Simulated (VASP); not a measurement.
Here is a VASP 6.6.1 calculation.

Contents of INCAR:

```
PREC     = Accurate       # precision mode
ENCUT    = 520            # plane-wave cutoff, eV
EDIFF    = 1E-6           # SCF threshold, eV
ISMEAR   = 0              # smearing method
SIGMA    = 0.02           # smearing width, eV
LREAL    = False          # projectors in reciprocal space
LASPH    = True           # aspherical terms in the spheres
NELM     = 100            # most SCF steps
ALGO     = Normal         # electronic algorithm
ISIF     = 2              # what is computed and relaxed
LWAVE    = False          # write WAVECAR
LCHARG   = False          # write CHGCAR
GGA      = PE             # functional
IBRION   = 2              # ionic algorithm
NSW      = 80             # ionic steps
EDIFFG   = -0.02          # ionic threshold
KPAR     = 4
```

Contents of KPOINTS:

```
Automatic mesh
0
Gamma
  3 3 3
```

Contents of POSCAR:

```
W4S9
1.0
    3.1877474230      5.5213404984      0.0000000000
    6.3754948460      0.0000000000      0.0000000000
    3.1877474230      1.8404468328     -7.4744429926
W S
4 9
Direct
    0.0006774473      0.0006774473      0.9979676581
    0.0006774473      0.5006774473      0.9979676581
    0.5006774473      0.0006774473      0.9979676581
    0.5006774473      0.5006774473      0.9979676581
    0.4040743331      0.4040743331      0.7877770007
    0.4040743331      0.9040743331      0.7877770007
    0.9040743331      0.4040743331      0.7877770007
    0.9040743331      0.9040743331      0.7877770007
    0.2639482196      0.2639482196      0.2081553412
    0.2639482196      0.7639482196      0.2081553412
    0.7639482196      0.2639482196      0.2081553412
    0.7639482196      0.7639482196      0.2081553412
    0.8484972566      0.8379733279      0.4635554522
```

Potentials or basis: VASP PAW PBE potentials, release 64 (W_sv, S).

Command:

```bash
$ cat potpaw_PBE.64/W_sv/POTCAR potpaw_PBE.64/S/POTCAR > POTCAR
$ mpirun -np 4 vasp_std > vasp.out
```

(1) What does it give for the band gap on the k mesh?

(2) Predict the energy gained by relaxing.

Results:

(1) 0.12 eV.

(2) 20.7 meV/atom.

Caveat: the cell differs from its parent crystal (with an interstitial atom); spin-orbit coupling is left out, which moves the levels of the heavy elements.

The PBE relaxation behind this (13 atoms in its input) took 9.6 min on 4 MPI ranks of Intel Xeon Platinum 8488C (Sapphire Rapids). The host was shared with other jobs, which can slow a run.
